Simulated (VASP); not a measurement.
Runs of VASP 6.6.1 on YbSe2. The structure is that of space group Fm-3m (No. 225), or close to it. The cells are those of the table. 

```csv
level,spin,cell,gap on the mesh (eV),pressure (GPa),moment (μB)
PBE,collinear,"a = 4.788 Å, angles 60.0°, 3 atoms",none,5.0,0.04
PBEsol,collinear,"a = 4.820 Å, angles 60.0°, 3 atoms",none,(b),0.03
PBE,collinear,"a = 4.730 Å, angles 60.0°, 3 atoms",none,(a),0.00
PBE,collinear,"a = 4.755 Å, angles 60.0°, 3 atoms",none,3.9,0.06
LDA,collinear,"a = 4.820 Å, angles 60.0°, 3 atoms",none,-4.8,0.00
PBE,collinear,"a = 4.852 Å, angles 60.0°, 3 atoms",none,-0.9,0.05
revPBE,"collinear, ferromagnetic start","a = 4.820 Å, angles 60.0°, 3 atoms",none,1.6,0.01
PBE,collinear,"a = 4.820 Å, angles 60.0°, 3 atoms",none,0.1,0.00
PBE,"collinear, ferromagnetic start","a = 4.795 Å, angles 60.0°, 3 atoms",none,0.8,0.00
```

Alike in all rows: task single point; potentials or basis VASP PAW PBE potentials, release 64 (Yb, Se); k mesh 10 × 10 × 10; cutoff (eV) 520; smearing gaussian 0.05 eV.

Problem. Fill in the values left out.

Solution. (a) 3.8; (b) -2.1.

Caveats: spin-orbit coupling is left out, which moves the levels of the heavy elements; the cell stands under pressure (at least some runs); the PAW data sets were made with another functional, which shifts forces and pressure a little (at least some runs); the cell stands under tension (at least some runs).

A k mesh can miss the band edges, and the runs leave out spin-orbit coupling on Se, Yb.

A gap of «none» marks levels without a gap at the run's occupations.

Wall-clock times with 3 atoms in the input: LDA single point, 9.4 min; PBE single point (6 runs), 6.5 to 19 min each; PBEsol single point, 12 min; revPBE single point, 19 min. They ran on one MPI rank of AMD EPYC 9R45 (Zen 5) or virtual AMD Turin. Launch command: `mpirun -np 1 vasp_std > vasp.out`. Each time covers all that its run computed. The hosts were shared with other jobs.
